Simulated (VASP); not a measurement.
Write the native input for VASP 6.6.1 that does the following.

```yaml
Task: single point
Functional: PBE
Potentials_or_basis: VASP PAW PBE potentials, release 64 (Ca_sv, S)
Cutoff: 500 eV
k_mesh: 4 × 4 × 4
Occupations: gaussian, width 0.01 eV
Spin: no spin polarisation
Dipole_correction: no
Further_INCAR_settings: ALGO = Normal; EDIFF = 1e-06; NBANDS = 15
```

The structure of CaS lies in POSCAR:

```
CaS
1.0
    0.0000000000      2.6893801900      2.6893801900
    2.6893801900      0.0000000000      2.6893801900
    2.6893801900      2.6893801900      0.0000000000
Ca S
1 1
Direct
    0.0000000000      0.0000000000      0.0000000000
    0.5000000000      0.5000000000      0.5000000000
```

These files were run (other wordings do the same):

INCAR

```
ALGO     = Normal         # electronic algorithm
EDIFF    = 1E-6           # SCF threshold, eV
ENCUT    = 500            # plane-wave cutoff, eV
GGA      = PE             # functional
GGA_COMPAT= False        
ISIF     = 2              # what is computed and relaxed
ISMEAR   = 0              # smearing method
LASPH    = True           # aspherical terms in the spheres
LCHARG   = False          # write CHGCAR
LREAL    = False          # projectors in reciprocal space
LWAVE    = False          # write WAVECAR
NBANDS   = 15             # bands
NELM     = 120            # most SCF steps
PREC     = Accurate       # precision mode
SIGMA    = 0.01           # smearing width, eV
```

KPOINTS

```
k-points
0
Gamma
  4 4 4
```

Potentials or basis: VASP PAW PBE potentials, release 64 (Ca_sv, S).

Run with:

```sh
$ cat potpaw_PBE.64/Ca_sv/POTCAR potpaw_PBE.64/S/POTCAR > POTCAR
$ mpirun -np 1 vasp_std > vasp.out
```

Results of the run:

```
Pressure               : 15.4 GPa
Band gap on the k mesh : 1.85 eV, indirect (least direct gap 2.77 eV)
```

Caveat: the k points lie up to 0.51 Å⁻¹ apart.

It took 8.2 s on 1 thread of Intel(R) Xeon(R) Platinum 8375C CPU @ 2.90GHz (Ice Lake), on a shared host, peak memory 0.15 GiB.
